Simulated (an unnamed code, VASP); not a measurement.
## ScAl2As3 in VASP and in the unnamed code

```xyz
6
Lattice="5.2048 0.0000 0.0000 -2.6024 4.5075 0.0000 0.0000 0.0000 4.9800" Properties=species:S:1:pos:R:3 pbc="T T T"
Sc    0.0000    0.0000    0.0000
Al    0.0000    3.0050    0.0000
Al    2.6024    1.5025    0.0000
As    1.4850    0.0000    2.4900
As   -0.7425    1.2861    2.4900
As    1.8599    3.2214    2.4900
```

Alike in both runs: functional PBE; k mesh 12 × 12 × 8; occupations gaussian, width 0.1 eV; no spin polarisation.

The unnamed code relaxed the structure, and its values are those at the end. VASP's run is a single point on that final structure, the one shown.

|  | VASP | unnamed code |
| --- | --- | --- |
| version | VASP 6.6.1 | unnamed code |
| potentials or method | VASP PAW PBE potentials, release 64 (Sc_sv, Al, As) | scalar-relativistic, plane waves, PAW |
| plane-wave cutoff (eV) | 520 | 420 |
| valence electrons in the cell | 32 | 62 |

|  | VASP | unnamed code | unnamed code less VASP |
| --- | --- | --- | --- |
| gap on the k mesh at the Fermi level (eV) | none | none | - |
| pressure (GPa) | 0.2 | 0.0 | -0.18 |
| rms of the force components (eV/Å) | 0.020 | 0.000 | -0.0195 |

A gap of «none» marks a metal or a gap that the smearing closes. VASP's potentials hold 32 valence electrons a cell and the unnamed code's 62, so a difference there can come from the potentials and not from the codes.

Time and hardware:

|  | VASP | unnamed code |
| --- | --- | --- |
| wall time | not given | 189 s |
| run on | 1 core | 1 thread |
| processor | Intel Xeon 8259CL | Arm Neoverse V2 |
| launch command | `mpirun -np 1 vasp_std > vasp.out` | `dft run input.yaml --threads 1 --pin off --max-ram 2560MiB --backend cpu --events-out ev --progress --plain --runs-dir out` |

Each run was timed once on a shared host, so it is rough. The unnamed code's time covers its whole relaxation, of 5 steps. The unnamed code was a development build. These times show the scale of the cost.
